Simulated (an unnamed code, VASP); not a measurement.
## Ta in VASP and in the unnamed code

```
CELL_PARAMETERS angstrom
-1.51918 1.51918 1.65128
1.51918 -1.51918 1.65128
1.51918 1.51918 -1.65128
ATOMIC_POSITIONS crystal
Ta 0.00000 0.00000 0.00000
```

Change from the starting cell: strain -0.080 along x and y, +0.000 along z, atoms carried along.

Alike in both runs: task single point; functional PBEsol; k mesh 20 × 20 × 20; occupations gaussian, width 0.15 eV; no spin polarisation.

```csv
,VASP,unnamed code
version,VASP 6.6.1,unnamed code
potentials or method,"VASP PAW PBE potentials, release 64 (Ta_pv)","scalar-relativistic, plane waves, PAW"
plane-wave cutoff (eV),520,420
valence electrons in the cell,11,13
```

|  | VASP | unnamed code | unnamed code less VASP |
| --- | --- | --- | --- |
| gap on the k mesh at the Fermi level (eV) | none | none | - |
| pressure (GPa) | 41.7 | 41.0 | -0.66 |
| traceless stress, the component that is largest in VASP (GPa) | -9.54 | -9.55 | -0.016 |

VASP's potentials were made for PBE, not for PBEsol. A gap of «none» marks a metal or a gap that the smearing closes. Both programs put the cell under a high pressure, so it lies far from rest at this level. VASP's potentials hold 11 valence electrons a cell and the unnamed code's 13, so a difference there can come from the potentials and not from the codes.

Spin-orbit coupling is off throughout.

Cost of the runs:

|  | VASP | unnamed code |
| --- | --- | --- |
| wall time | not given | 12 s |
| run on | 1 core | 1 thread |
| processor | AMD EPYC 7R13 | Intel Xeon at 2.5 GHz (Skylake/Cascade Lake) |
| launch command | `mpirun -np 1 vasp_std > vasp.out` | `dft run input.yaml --threads 1 --pin off --max-ram 2560MiB --backend cpu --events-out ev --progress --plain --runs-dir out` |

Each run was timed once on a host shared with other jobs, which can slow it. A time includes anything else that the run computed. The unnamed code was a development build. These times show the scale of the cost.
